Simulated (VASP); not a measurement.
# Bi in VASP: single point with PBE

Aim: the single point of Bi with PBE.

Program: VASP 6.6.1. These are calculated values, not measurements. Logs are shortened: lines on timing, memory, paths and dates and some standing lists are left out, and cuts for length are marked.

## Step 1: The cell of the first run

The cell holds a sublattice, 1 atom: a = 3.992 Å, b = 3.992 Å, c = 3.992 Å, α = 90.00°, β = 90.00°, γ = 90.00°.

## Step 2: Single point, PBE

Contents of INCAR:

```
SYSTEM = Bi
PREC = Accurate
ENCUT = 400
EDIFF = 1E-6
ISMEAR = 0
SIGMA = 0.1
LREAL = .FALSE.
LASPH = .TRUE.
NELM = 120
ALGO = Normal
ISIF = 2
LWAVE = .FALSE.
LCHARG = .TRUE.
GGA = PE
LELF = .TRUE.
LVHAR = .TRUE.
NBANDS = 14
GGA_COMPAT = .FALSE.
```

Contents of KPOINTS:

```
Automatic mesh
0
G
  8 8 8
  0 0 0
```

Contents of POSCAR:

```
Bi
1.0
    3.9917090000      0.0000000000      0.0000000000
    0.0000000000      3.9917090000      0.0000000000
    0.0000000000      0.0000000000      3.9917090000
Bi
1
Direct
    0.5000000000      0.5000000000      0.5000000000
```

Potentials or basis: VASP PAW PBE potentials, release 64 (Bi_d).

On the command line:

```bash
> cat potpaw_PBE.64/Bi_d/POTCAR > POTCAR
> mpirun -np 1 vasp_std > vasp.out
```

OUTCAR:

```text
SYSTEM = Bi
   PREC = Accurate
   ENCUT = 400
   EDIFF = 1E-6
   ISMEAR = 0
   LREAL = .FALSE.
   LASPH = .TRUE.
   NELM = 120
   ISIF = 2
   GGA = PE

 ion  position               nearest neighbor table
   1  0.500  0.500  0.500-

  LATTYP: Found a simple cubic cell.
 ALAT       =     3.9917090000

  Lattice vectors:

 A1 = (   3.9917090000,   0.0000000000,   0.0000000000)
 A2 = (   0.0000000000,   3.9917090000,   0.0000000000)
 A3 = (   0.0000000000,   0.0000000000,   3.9917090000)

Analysis of symmetry for initial positions (statically):
=====================================================================
 Subroutine PRICEL returns:
 Original cell was already a primitive cell.

 Routine SETGRP: Setting up the symmetry group for a
 simple cubic supercell.

 Subroutine GETGRP returns: Found 48 space group operations
 (whereof 48 operations were pure point group operations)
 out of a pool of 48 trial point group operations.

The static configuration has the point symmetry O_h .

Analysis of symmetry for dynamics (positions and initial velocities):
=====================================================================
 Subroutine PRICEL returns:
 Original cell was already a primitive cell.

 Routine SETGRP: Setting up the symmetry group for a
 simple cubic supercell.

 Subroutine GETGRP returns: Found 48 space group operations
 (whereof 48 operations were pure point group operations)
 out of a pool of 48 trial point group operations.

The dynamic configuration has the point symmetry O_h .

 Subroutine INISYM returns: Found 48 space group operations
 (whereof 48 operations are pure point group operations),
 and found     1 'primitive' translations

----------------------------------------------------------------------------------------

                                     Primitive cell

  volume of cell :      63.6029

  direct lattice vectors                    reciprocal lattice vectors
     3.991709000  0.000000000  0.000000000     0.250519264  0.000000000  0.000000000
     0.000000000  3.991709000  0.000000000     0.000000000  0.250519264  0.000000000
     0.000000000  0.000000000  3.991709000     0.000000000  0.000000000  0.250519264

  length of vectors
     3.991709000  3.991709000  3.991709000     0.250519264  0.250519264  0.250519264

  position of ions in fractional coordinates (direct lattice)
     0.500000000  0.500000000  0.500000000

  ion indices of the primitive-cell ions
   primitive index   ion index
                 1           1

----------------------------------------------------------------------------------------

 KPOINTS: Automatic mesh

Automatic generation of k-mesh.
 Grid dimensions read from file:
 generate k-points for:    8    8    8

 Generating k-lattice:

  Cartesian coordinates                     Fractional coordinates (reciprocal lattice)
     0.031314908  0.000000000  0.000000000     0.125000000  0.000000000  0.000000000
     0.000000000  0.031314908  0.000000000     0.000000000  0.125000000  0.000000000
     0.000000000  0.000000000  0.031314908     0.000000000  0.000000000  0.125000000

  Length of vectors
     0.031314908  0.031314908  0.031314908

  Shift w.r.t. Gamma in fractional coordinates (k-lattice)
     0.000000000  0.000000000  0.000000000

 Subroutine IBZKPT returns following result:
 ===========================================

 Found     35 irreducible k-points:

 Following reciprocal coordinates:
            Coordinates               Weight
  0.000000  0.000000  0.000000      1.000000
  0.125000  0.000000  0.000000      6.000000
  0.250000  0.000000  0.000000      6.000000
  0.375000  0.000000  0.000000      6.000000
  0.500000  0.000000  0.000000      3.000000
  0.125000  0.125000  0.000000     12.000000
[... 16 lines left out ...]
  0.375000  0.375000  0.125000     24.000000
  0.500000  0.375000  0.125000     24.000000
 [... further k-points ...]
   k-points           NKPTS =     35   k-points in BZ     NKDIM =     35   number of bands    NBANDS=     14
   number of dos      NEDOS =    301   number of ions     NIONS =      1
   total plane-waves  NPLWV =  21952
   dimension x,y,z NGX =    28 NGY =   28 NGZ =   28
   dimension x,y,z NGXF=    56 NGYF=   56 NGZF=   56
   ions per type =               1
   NGX,Y,Z   is equivalent  to a cutoff of  11.66, 11.66, 11.66 a.u.
   NGXF,Y,Z  is equivalent  to a cutoff of  23.32, 23.32, 23.32 a.u.
 SYSTEM =  Bi
   PREC   = accura    normal or accurate (medium, high low for compatibility)
   ISTART =      0    job   : 0-new  1-cont  2-samecut
   ICHARG =      2    charge: 1-file 2-atom 10-const
   ISPIN  =      1    spin polarized calculation?
   LNONCOLLINEAR =      F non collinear calculations
   LSORBIT =      F    spin-orbit coupling
   LASPH  =      T    aspherical Exc in radial PAW
   ENCUT  =  400.0 eV  29.40 Ry    5.42 a.u.   6.51  6.51  6.51*2*pi/ulx,y,z
   NELM   =    120;   NELMIN=  2; NELMDL= -5     # of ELM steps
   EDIFF  = 0.1E-05   stopping-criterion for ELM
   LREAL  =      F    real-space projection
   EDIFFG = 0.1E-04   stopping-criterion for IOM
   NSW    =      0    number of steps for IOM
   IBRION =     -1    ionic relax: 0-MD 1-quasi-New 2-CG
   NFREE  =      0    steps in history (QN), initial steepest desc. (CG)
   ISIF   =      2    stress and relaxation
   ISYM   =      2    0-nonsym 1-usesym 2-fastsym
   POTIM  = 0.5000    time-step for ionic-motion
   TEBEG  =    0.0;   TEEND  =   0.0 temperature during run
   PSTRESS=    0.0 pullay stress
   NELECT =      15.0000    total number of electrons
   NUPDOWN=      -1.0000    fix difference up-down
   EMIN   =  10.00;   EMAX   =-10.00  energy-range for DOS
   EFERMI =   0.00;   METHOD = LEGACY
   ISMEAR =     0;   SIGMA  =   0.10  broadening in eV -4-tet -1-fermi 0-gaus
   EFERMI_NEDOS =   21; number of points for ismear=-14 and -15
   IALGO  =     38    algorithm
   IMIX   =      4    mixing-type and parameters
     AMIX     =   0.40;   BMIX     =  1.00
     AMIX_MAG =   1.60;   BMIX_MAG =  1.00
  volume/ion in A,a.u.               =      63.60       429.21
  Fermi-wavevector in a.u.,A,eV,Ry     =   1.011455  1.911372 13.919309  1.023040
  Thomas-Fermi vector in A             =   2.144505
   LORBIT       =      0    0 simple, 1 ext, 2 COOP (PROOUT), +10 PAW based schemes
   GGA     = PE    functional components
   LHFCALC =     F    Hartree Fock is set to
   AEXX    =    0.0000 exact exchange contribution
   IVDW    =     0    specifies the selected vdW correction
   LEPSILON=     F    determine dielectric tensor
   LRPA    =     F    only Hartree local field effects (RPA)
 non-spin polarized calculation
 Gauss-broadening in eV      SIGMA  =   0.10
  energy-cutoff  :      400.00
  volume of cell :       63.60
 maximum number of plane-waves:      1189
 NGX is ok and might be reduce to    28
   NGX = 13   NGY = 13   NGZ = 13

 number of electron      15.0000018 magnetization

 Free energy of the ion-electron system (eV)
  ---------------------------------------------------
  ext. energy  EPLUGINS =         0.00000000
  ---------------------------------------------------
  free energy    TOTEN  =        -2.77194187 eV

  energy without entropy =       -2.76201375  energy(sigma->0) =       -2.76697781

 E-fermi :   1.2224     XC(G=0):  -7.1346

 val. band max:        1.2077246551   @ k =   0.3750   0.2500   0.1250
 cond. band min:       1.2575942785   @ k =   0.5000   0.2500   0.0000
 fundamental gap:      0.0498696234
 Fermi energy:         1.2224421606

 k-point     1 :       0.0000    0.0000    0.0000
  band No.  band energies     occupation
      1     -21.4399      2.00000
      2     -21.4399      2.00000
      3     -21.4098      2.00000
      4     -21.4098      2.00000
      5     -21.4098      2.00000
      6      -9.4270      2.00000
      7       2.8728      0.00000
      8       2.8728      0.00000
      9       2.8728      0.00000
     10       5.1086      0.00000
     11       7.7958      0.00000
     12       7.7958      0.00000
     13      14.6830      0.00000
     14      14.6830      0.00000

 k-point     2 :       0.1250    0.0000    0.0000
  band No.  band energies     occupation
      1     -21.4398      2.00000
      2     -21.4349      2.00000
      3     -21.4110      2.00000
      4     -21.4110      2.00000
      5     -21.4098      2.00000
      6      -9.3621      2.00000
      7       1.8836      0.00000
      8       2.9520      0.00000
      9       2.9520      0.00000
     10       5.6792      0.00000
     11       7.9127      0.00000
     12       8.6587      0.00000
     13      13.4639      0.00000
     14      13.6556      0.00000

 k-point     3 :       0.2500    0.0000    0.0000
  band No.  band energies     occupation
      1     -21.4394      2.00000
      2     -21.4231      2.00000
      3     -21.4139      2.00000
      4     -21.4139      2.00000
      5     -21.4095      2.00000
      6      -9.1947      2.00000
      7       0.4518      2.00000
      8       3.1563      0.00000
      9       3.1563      0.00000
     10       6.3322      0.00000
     11       8.2525      0.00000
     12      10.3879      0.00000
     13      12.2231      0.00000
     14      12.2232      0.00000
[... 324 lines left out ...]
 k-point    23 :       0.3750    0.3750    0.1250
  band No.  band energies     occupation
      1     -21.4247      2.00000
      2     -21.4197      2.00000
      3     -21.4177      2.00000
      4     -21.4177      2.00000
      5     -21.3959      2.00000
      6      -8.5483      2.00000
      7       0.1140      2.00000
      8       0.2444      2.00000
      9       3.0645      0.00000
     10       6.0430      0.00000
     11       9.3207      0.00000
     12       9.9953      0.00000
     13      10.6374      0.00000
     14      13.2570      0.00000

 k-point    24 :       0.5000    0.3750    0.1250
  band No.  band energies     occupation
      1     -21.4260      2.00000
      2     -21.4189      2.00000
      3     -21.4186      2.00000
      4     -21.4176      2.00000
      5     -21.3919      2.00000
      6      -8.4694      2.00000
      7      -0.1942      2.00000
      8       0.3265      2.00000
      9       3.1755      0.00000
     10       5.6334      0.00000
     11       9.4454      0.00000
     12       9.8217      0.00000
     13      10.8177      0.00000
     14      12.7152      0.00000

 [... further k-points ...]

------------------------ aborting loop because EDIFF is reached ----------------------------------------

  FORCE on cell =-STRESS in cart. coord.  units (eV):
  Direction    XX          YY          ZZ          XY          YZ          ZX
  --------------------------------------------------------------------------------------
  -------------------------------------------------------------------------------------
  Total       -2.6639196     -2.6639196     -2.6639196      0.0000000      0.0000000     -0.0000000
  in kB      -67.1050292    -67.1050292    -67.1050292      0.0000000      0.0000000     -0.0000000
  external PRESSURE =     -67.1050292 kB  Pullay stress =       0.0000000 kB

 VOLUME and BASIS-vectors are now :
 -----------------------------------------------------------------------------
  energy-cutoff  :      400.00
  volume of cell :       63.60
      direct lattice vectors                 reciprocal lattice vectors
     3.991709000  0.000000000  0.000000000     0.250519264  0.000000000  0.000000000
     0.000000000  3.991709000  0.000000000     0.000000000  0.250519264  0.000000000
     0.000000000  0.000000000  3.991709000     0.000000000  0.000000000  0.250519264

 POSITION                                       TOTAL-FORCE (eV/Angst)
 -----------------------------------------------------------------------------------
      1.99585      1.99585      1.99585         0.000000      0.000000      0.000000
 -----------------------------------------------------------------------------------
    total drift:                                0.000000      0.000000      0.000000

  FREE ENERGIE OF THE ION-ELECTRON SYSTEM (eV)
  ---------------------------------------------------
  free  energy   TOTEN  =        -2.7719418743 eV

  energy  without entropy=       -2.7620137549  energy(sigma->0) =       -2.76697781
```

Wall time 17 s (1 thread of Intel Xeon 6975P-C (Granite Rapids), shared host); peak memory 0.16 GiB.

Results:

| Item | Value |
| --- | --- |
| Free energy | -2.7719 eV |
| Pressure | -6.7 GPa |
| Band gap on the k mesh | zero (an odd number of electrons rules out a gap without spin polarisation) |

Caveat: spin-orbit coupling is left out, which moves the levels of the heavy elements.
